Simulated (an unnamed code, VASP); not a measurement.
MoSe in VASP and in the unnamed code

```
Mo Se
1.0
     0.00000    3.12345    3.12345
     3.12345    0.00000    3.12345
     3.12345    3.12345    0.00000
Mo Se
1 1
Cartesian
  0.0000 0.0000 0.0000
  1.5617 1.5617 1.5617
```

Alike in both runs: functional PBE; k mesh 12 × 12 × 12; occupations gaussian, width 0.1 eV; collinear spin; Hubbard terms Mo d U = 4.38 eV.

The unnamed code relaxed the structure, and its values are those at the end. VASP's run is a single point on that final structure, the one shown.

```csv
,VASP,unnamed code
version,VASP 6.6.1,unnamed code
potentials or method,"VASP PAW PBE potentials, release 64 (Mo_sv, Se)","scalar-relativistic, plane waves, PAW"
plane-wave cutoff (eV),520,420
valence electrons in the cell,20,30
```

VASP gave:

```
gap on the k mesh at the Fermi level (eV)                     : none
pressure (GPa)                                                : -0.9
net moment per atom (μB)                                      : 2.00
size of the moment on the site where the two differ most (μB) : 3.62
```

Q: Which values does the unnamed code return?

A: gap on the k mesh at the Fermi level (eV): none; pressure (GPa): 0.0; net moment per atom (μB): 2.00; size of the moment on the site where the two differ most (μB): 3.20.

Site moments also hang on the region over which each program counts them. The programs project onto different local orbitals, so the same U acts differently, and such runs can settle in different states. A gap of «none» marks a metal or a gap that the smearing closes. VASP's potentials hold 20 valence electrons a cell and the unnamed code's 30, so a difference there can come from the potentials and not from the codes. The unnamed code's warnings: filled band counts differ across k points.

How long it took:

|  | VASP | unnamed code |
| --- | --- | --- |
| wall time | not given | 33 s |
| run on | 1 core | 1 thread |
| processor | Intel Xeon 8259CL | Intel Xeon Platinum 8375C (Ice Lake) |
| launch command | `mpirun -np 1 vasp_std > vasp.out` | `dft run input.yaml --threads 1 --pin off --max-ram 2560MiB --backend cpu --events-out ev --progress --plain --runs-dir out` |

Each run was timed once on a shared host, so it is rough. The unnamed code's time covers its whole relaxation, of 2 steps. The unnamed code was a development build.
